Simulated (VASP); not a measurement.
Write the native input for VASP 6.6.1 that does the following.

```
Task                   : single point
Functional             : PBEsol
Potentials or basis    : VASP PAW PBE potentials, release 64 (Ni)
Cutoff                 : 520 eV
k mesh                 : 16 × 16 × 16
Occupations            : fermi-dirac, width 0.136057 eV
Spin                   : no spin polarisation
Dipole correction      : no
Further INCAR settings : ALGO = Normal; EDIFF = 1e-06; NBANDS = 11
```

The structure of Ni lies in POSCAR:

```
Ni
1.0
    0.0000000000      1.7328668205      1.7328668205
    1.7328668205      0.0000000000      1.7328668205
    1.7328668205      1.7328668205      0.0000000000
Ni
1
Direct
    0.0000000000      0.0000000000      0.0000000000
```

The input as run:

INCAR

```
SYSTEM = Ni
PREC = Accurate
ENCUT = 520
EDIFF = 1E-6
ISMEAR = -1
SIGMA = 0.13605693000000002
LREAL = .FALSE.
LASPH = .TRUE.
NELM = 80
ALGO = Normal
ISIF = 2
LWAVE = .FALSE.
LCHARG = .FALSE.
GGA = PS
NBANDS = 11
```

KPOINTS

```
Automatic mesh
0
G
  16 16 16
  0 0 0
```

Potentials or basis: VASP PAW PBE potentials, release 64 (Ni).

The run is started by

```sh
$ cat potpaw_PBE.64/Ni/POTCAR > POTCAR
$ mpirun -np 1 vasp_std > vasp.out
```

It gave:

```json
{
 "Pressure": "-0.7 GPa",
 "Band gap on the k mesh": "zero (band 5 reaches 9.83 eV, above the bottom of band 6 at 8.81 eV)"
}
```

Caveat: the PAW data sets were made with another functional, which shifts forces and pressure a little; the run has no spin polarisation.

Wall time 8.6 s on 1 thread of Intel(R) Xeon(R) 6975P-C (Granite Rapids) (shared host), peak memory 0.12 GiB.
